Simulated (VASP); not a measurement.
Wanted: the native input for a VASP 6.6.1 run.

```
Task                    : single point
Functional              : PBE
Potentials or basis     : VASP PAW PBE potentials, release 64 (Al, O)
Cutoff                  : 520 eV
k mesh                  : 12 × 12 × 12
Occupations             : gaussian, width 0.1 eV
Spin                    : no spin polarisation
Dipole correction       : no
k mesh for the DOS      : 18 × 18 × 18
Occupations for the DOS : tetrahedron
Further INCAR settings  : ALGO = Normal; EDIFF = 1e-06; NBANDS = 18
```

Al3O2:

```xyz
5
Lattice="2.1303 1.2299 4.9561 -2.1303 1.2299 4.9561 0.0000 -2.4599 4.9561" Properties=species:S:1:pos:R:3 pbc="T T T"
Al    0.0000    0.0000    8.6880
Al    0.0000    0.0000    6.1804
Al    0.0000    0.0000    0.0000
O     0.0000    0.0000    4.3807
O     0.0000    0.0000   10.4877
```

The input as run:

POSCAR

```
Al3O2
1.0
    2.1302995015      1.2299289906      4.9561144103
   -2.1302995015      1.2299289906      4.9561144103
    0.0000000000     -2.4598579813      4.9561144103
Al O
3 2
Direct
    0.5843273802      0.5843273802      0.5843273802
    0.4156726198      0.4156726198      0.4156726198
    0.0000000000      0.0000000000      0.0000000000
    0.2946316749      0.2946316749      0.2946316749
    0.7053683251      0.7053683251      0.7053683251
```

INCAR.step1

```
SYSTEM = Al3O2
PREC = Accurate
ENCUT = 520
EDIFF = 1E-6
ISMEAR = 0
SIGMA = 0.1
LREAL = .FALSE.
LASPH = .TRUE.
NELM = 60
ALGO = Normal
ISIF = 2
LWAVE = .FALSE.
LCHARG = .TRUE.
GGA = PE
NBANDS = 18
```

KPOINTS.step1

```
Automatic mesh
0
G
  12 12 12
  0 0 0
```

INCAR.step2

```
SYSTEM = Al3O2
PREC = Accurate
ENCUT = 520
EDIFF = 1E-6
ISMEAR = -5
SIGMA = 0.1
LREAL = .FALSE.
LASPH = .TRUE.
NELM = 60
ALGO = Normal
ISIF = 2
LWAVE = .FALSE.
LCHARG = .FALSE.
GGA = PE
LORBIT = 11
NBANDS = 18
NEDOS = 2001
ICHARG = 11
```

KPOINTS.step2

```
Automatic mesh
0
G
  18 18 18
  0 0 0
```

Potentials or basis: VASP PAW PBE potentials, release 64 (Al, O).

Launch:

```bash
$ cat potpaw_PBE.64/Al/POTCAR potpaw_PBE.64/O/POTCAR > POTCAR
$ cp INCAR.step1 INCAR
$ cp KPOINTS.step1 KPOINTS
$ mpirun -np 1 vasp_std > vasp.out
$ cp INCAR.step2 INCAR
$ cp KPOINTS.step2 KPOINTS
$ mpirun -np 1 vasp_std > vasp.out
```

It gave:

```
Valence electrons inside the program's atomic spheres : Al 0.73, 0.78 (each value once); O 4.97
```

It took 43 min on 1 thread of Intel Xeon 8259CL, on a shared host, peak memory 0.72 GiB.
